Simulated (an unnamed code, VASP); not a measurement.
# LiNbO3: VASP beside the unnamed code

```
Li Nb O
1.0
     2.61156    1.50778    4.59827
    -2.61156    1.50778    4.59827
     0.00000   -3.01557    4.59827
Li Nb O
2 2 6
Direct
  0.24946 0.25027 0.25027
  0.74946 0.75027 0.75027
  0.99804 0.00440 0.99756
  0.49804 0.49756 0.50440
  0.14245 0.33590 0.75628
  0.73744 0.15203 0.39128
  0.38170 0.75628 0.09665
  0.88170 0.59665 0.25628
  0.23744 0.89128 0.65203
  0.64245 0.25628 0.83590
```

Change from the starting cell: mode 26 (493.0 1/cm) frozen in, largest displacement +0.175 Å.

Alike in both runs: task single point; functional PBE; k mesh 6 × 6 × 6; occupations gaussian, width 0.05 eV; no spin polarisation.

|  | VASP | unnamed code |
| --- | --- | --- |
| version | VASP 6.6.1 | unnamed code |
| potentials or method | VASP PAW PBE potentials, release 64 (Li_sv, Nb_sv, O), cutoff 520 eV | scalar-relativistic, plane waves, PAW |
| valence electrons in the cell | 68 | 68 |

|  | VASP | unnamed code | unnamed code less VASP |
| --- | --- | --- | --- |
| gap on the k mesh at the Fermi level (eV) | 2.57 | 2.59 | +0.016 |
| least direct gap on the mesh (eV) | 2.72 | 2.74 | +0.015 |
| rms of the force components (eV/Å) | 1.246 | 1.243 | -0.0034 |

Atom by atom the forces differ by 0.011 eV/Å (rms over components). With one functional, cell and mesh, what is left measures potentials, basis and numerics.

Noted on VASP's run: the cutoff is under 1.25 times that of the potentials, so the pressure is a little rough.

Run times:

|  | VASP | unnamed code |
| --- | --- | --- |
| wall time | not given | 13 s |
| run on | 1 core | 2 threads |
| processor | Intel Xeon 6975P-C (Granite Rapids) | AMD EPYC 7R43 (Zen 3) |
| launch command | `mpirun -np 1 vasp_std > vasp.out` | `dft run input.yaml --threads 2 --pin off --max-ram 5120MiB --backend cpu --events-out ev --progress --plain --runs-dir out` |

Each time is that of a single run on a host shared with other jobs, which can slow it. A time includes anything else that the run computed. The unnamed code was a development build.
